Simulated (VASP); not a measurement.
SrLi2Cr4Sn: single point with LDA+U

Crystal: SrLi2Cr4Sn.

```xyz
8
Lattice="-3.0458 3.0458 3.6216 3.0458 -3.0458 3.6216 3.0458 3.0458 -3.6216" Properties=species:S:1:pos:R:3 pbc="T T T"
Sn    0.0000    0.0000    0.0000
Sr    0.0000    0.0000    3.6216
Li    3.0458    0.0000    1.8108
Li    0.0000    3.0458    1.8108
Cr    1.2585    1.2585   -1.2411
Cr   -1.7872    1.7872    4.8627
Cr    1.7872    1.7872    2.3806
Cr    1.7872   -1.7872    4.8627
```

| Property | Result |
| --- | --- |
| Program | VASP 6.6.1 |
| Task | single point |
| Functional | LDA |
| Potentials or basis | VASP PAW LDA potentials, release 64 (Sn_d, Sr_sv, Li_sv, Cr_sv) |
| Cutoff | 880 eV |
| k mesh | 4 × 4 × 4 |
| Occupations | tetrahedron |
| Spin | no spin polarisation |
| Hubbard terms | Cr d U = 1.91 eV |
| Dipole correction | no |
| Further INCAR settings | ALGO = Normal; EDIFF = 1e-06; NBANDS = 53 |

| Property | Result |
| --- | --- |
| Pressure | 16.6 GPa |
| Largest force | 5.787 eV/Å |
| Band gap on the k mesh | zero (bands 43 and 44 overlap by 0.21 eV) |

Forces on the atoms (eV/Å):
```
Sn   0.000  0.000  0.000
Sr   0.000  0.000  0.000
Li   0.000  0.000  0.000
Li   0.000  0.000  0.000
Cr   3.128  3.128 -3.730
Cr   3.128 -3.128  3.730
Cr  -3.128 -3.128 -3.730
Cr  -3.128  3.128  3.730
```

Stress tensor (GPa, compression positive):
```
20.34  0.00  0.00
 0.00 20.34  0.00
 0.00  0.00  9.21
```

Levels at points of the mesh, in eV from the Fermi level:
| k point | band 41 | band 42 | band 43 | band 44 | band 45 | band 46 |
| --- | --- | --- | --- | --- | --- | --- |
| (0.00, 0.00, 0.00) | -0.33 | -0.23 | -0.15 | -0.15 | -0.11 | 0.40 |
| (0.50, 0.00, 0.00) | -0.37 | -0.13 | -0.05 | 0.05 | 0.20 | 0.31 |
| (0.50, 0.50, 0.00) | -0.49 | -0.18 | 0.02 | 0.04 | 0.19 | 0.37 |
| (0.50, 0.50, 0.50) | -0.34 | -0.34 | -0.18 | -0.02 | 0.10 | 0.37 |

Eigenvalues of the final occupation matrices:
```
    site  spin  trace               eigenvalues
site 5 d     1   1.91  0.27 0.31 0.35 0.44 0.53
site 5 d     2   1.91  0.27 0.31 0.35 0.44 0.53
site 6 d     1   1.91  0.27 0.31 0.35 0.44 0.53
site 6 d     2   1.91  0.27 0.31 0.35 0.44 0.53
site 7 d     1   1.91  0.27 0.31 0.35 0.44 0.53
site 7 d     2   1.91  0.27 0.31 0.35 0.44 0.53
site 8 d     1   1.91  0.27 0.31 0.35 0.44 0.53
site 8 d     2   1.91  0.27 0.31 0.35 0.44 0.53
```

It took 4 min on 1 thread of AMD EPYC 9R45 96-Core Processor (Zen 5), on a shared host, peak memory 0.41 GiB.

Caveat: the stress differs along the axes, from 9 to 20 GPa; spin-orbit coupling is left out, which moves the levels of the heavy elements; the run has no spin polarisation; U without spin polarisation on a metal has little footing; the U is typed as a test and isn't derived for this compound; forces of over 1 eV/Å act on the atoms, so gaps and moduli don't describe the material at rest; tetrahedron occupations give inexact forces and stress in metals. Spin polarisation is off, so any magnetic state and its effect on volume and gap are missing.
